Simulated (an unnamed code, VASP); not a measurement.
## PtSe2: VASP beside the unnamed code

POSCAR

```
PtSe2
1.0
    3.7240000000      0.0000000000      0.0000000000
   -1.8620000000      3.2250786037      0.0000000000
    0.0000000000      0.0000000000      5.0620000000
Pt Se
1 2
Direct
    0.0000000000      0.0000000000      0.0000000000
    0.6666666667      0.3333333333      0.7500000000
    0.3333333333      0.6666666667      0.2500000000
```

The input INCAR.step1:

```
PREC     = Accurate       # precision mode
ENCUT    = 520            # plane-wave cutoff, eV
EDIFF    = 1E-5           # SCF threshold, eV
ISMEAR   = -1             # smearing method
SIGMA    = 0.05           # smearing width, eV
LREAL    = False          # projectors in reciprocal space
LASPH    = True           # aspherical terms in the spheres
NELM     = 60             # most SCF steps
ALGO     = Normal         # electronic algorithm
ISIF     = 2              # what is computed and relaxed
LWAVE    = True           # write WAVECAR
LCHARG   = False          # write CHGCAR
NBANDS   = 18             # bands
GGA      = PE             # functional
```

Contents of INCAR.step2:

```
PREC     = Accurate       # precision mode
ENCUT    = 520            # plane-wave cutoff, eV
EDIFF    = 1E-6           # SCF threshold, eV
ISMEAR   = -1             # smearing method
SIGMA    = 0.05           # smearing width, eV
LREAL    = False          # projectors in reciprocal space
LASPH    = True           # aspherical terms in the spheres
NELM     = 60             # most SCF steps
ALGO     = Normal         # electronic algorithm
ISIF     = 2              # what is computed and relaxed
LWAVE    = False          # write WAVECAR
LCHARG   = False          # write CHGCAR
GGA      = PE             # functional
LHFCALC  = True           # exact exchange
AEXX     = 0.35           # exact-exchange fraction
HFSCREEN = 0.2078699      # screening, 1/A
PRECFOCK = Normal       
NBANDS   = 18             # bands
ISTART   = 1
```

File KPOINTS:

```
Automatic mesh
0
Gamma
  5 5 3
```

input.yaml

```yaml
crystal:
  lattice:
    - [3.724, 0.0, 0.0]
    - [-1.862, 3.2250786037, 0.0]
    - [0.0, 0.0, 5.062]
  atoms:
    - { symbol: Pt, position: [0.0, 0.0, 0.0] }
    - { symbol: Se, position: [0.6666666667, 0.3333333333, 0.75] }
    - { symbol: Se, position: [0.3333333333, 0.6666666667, 0.25] }
hamiltonian:
  xc:
    exchange: pbe
    correlation: pbe
    exx: { coeff: 0.35, omega: 0.2078699 }
  pseudopotentials: { kind: paw }
kpoints:
  mp_grid: { grid: [5, 5, 3] }
scf:
  occupations: { method: fermi_dirac, width: 0.05 }
output:
  forces: true
  stress: true
  eigenvalues: true
  write_density: true
  write_potential: true
  elf: true
  volumetric_format: npy
```

Alike in both runs: task single point; functional PBE-based screened hybrid with a share of 0.35 of exact exchange and HFSCREEN = 0.2078699; k mesh 5 × 5 × 3; occupations fermi-dirac, width 0.05 eV; no spin polarisation.

|  | VASP | unnamed code |
| --- | --- | --- |
| version | VASP 6.6.1 | unnamed code |
| potentials or method | VASP PAW PBE potentials, release 64 (Pt, Se) | unnamed-code PAW |
| plane-wave cutoff (eV) | 520 | 420 |
| valence electrons in the cell | 22 | 50 |

VASP gave:

- gap on the k mesh at the Fermi level (eV): 0.37
- least direct gap on the mesh (eV): 1.53
- pressure (GPa): 0.6
- traceless stress, the component that is largest in VASP (GPa): 0.97
- rms of the force components (eV/Å): 0.068

**Question.** Estimate the unnamed code's values.

**Answer.** gap on the k mesh at the Fermi level (eV): 0.38; least direct gap on the mesh (eV): 1.54; pressure (GPa): 0.9; traceless stress, the component that is largest in VASP (GPa): 0.86; rms of the force components (eV/Å): 0.061.

VASP's potentials were made for PBE, not for PBE-based screened hybrid. Atom by atom the forces differ by 0.008 eV/Å (rms over components). The functional is the same, so the differences come from potentials, cutoffs and numerics. VASP's potentials hold 22 valence electrons a cell and the unnamed code's 50, so a difference there can come from the potentials and not from the codes.

Spin-orbit coupling is off throughout. Noted on the unnamed code's run: odd divisions of the mesh miss points on the zone boundary, where band edges often lie, so the gap on the mesh can be too wide.

Run times:

- unnamed code: 28 s of wall time on 2 threads of an Arm Neoverse V1, started by `dft run input.yaml --threads 2 --pin off --max-ram 5632MiB --backend cpu --events-out ev --progress --plain --runs-dir out`.

Each run was timed once on a host shared with other jobs, which can slow it. A time includes anything else that the run computed. The unnamed code was a development build. These times show the scale of the cost.
